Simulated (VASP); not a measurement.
A run of VASP 6.6.1 is set up as follows.

The input POSCAR:

```
BaO
1.0
    0.0000000000      2.8828203888      2.8828203888
    2.8828203888      0.0000000000      2.8828203888
    2.8828203888      2.8828203888      0.0000000000
Ba O
1 1
Direct
    0.0000000000      0.0000000000      0.0000000000
    0.5000000000      0.5000000000      0.5000000000
```

The input INCAR.step1:

```
PREC = Accurate ; ENCUT = 520
EDIFF = 1E-5 ; ISMEAR = 0
SIGMA = 0.01 ; LREAL = F
LASPH = T ; NELM = 120
ALGO = Normal ; ISIF = 2
LWAVE = T ; LCHARG = F
GGA = PE ; NBANDS = 15
GGA_COMPAT = F
```

INCAR.step2

```
PREC = Accurate ; ENCUT = 520
EDIFF = 1E-6 ; ISMEAR = 0
SIGMA = 0.01 ; LREAL = F
LASPH = T ; NELM = 120
ALGO = Normal ; ISIF = 2
LWAVE = F ; LCHARG = F
GGA = PE ; LHFCALC = T
HFSCREEN = 0.2079 ; PRECFOCK = Normal
ISTART = 1 ; NBANDS = 15
GGA_COMPAT = F
```

The input KPOINTS:

```
regular mesh
0
Gamma
  6 6 6
```

Potentials or basis: VASP PAW PBE potentials, release 64 (Ba_sv, O).

Command:

```console
$ cat potpaw_PBE.64/Ba_sv/POTCAR potpaw_PBE.64/O/POTCAR > POTCAR
$ cp INCAR.step1 INCAR
$ mpirun -np 1 vasp_std > vasp.out
$ cp INCAR.step2 INCAR
$ mpirun -np 1 vasp_std > vasp.out
```

Q: Predict the band gap on the k mesh.

A: 3.57 eV.

Q: What does it give for the pressure?

A: -6.1 GPa.

Caveat: the cell differs from its parent crystal (strain +4.0%); the cell stands under tension; the PAW data sets were made with another functional, which shifts forces and pressure a little; spin-orbit coupling is left out, which moves the levels of the heavy elements. A k mesh can miss the band edges.

Run time: a run of the HSE06 single point behind this (2 atoms in its input) took 14 min on one MPI rank of Intel Xeon 6975P-C (Granite Rapids). The host was shared with other jobs.
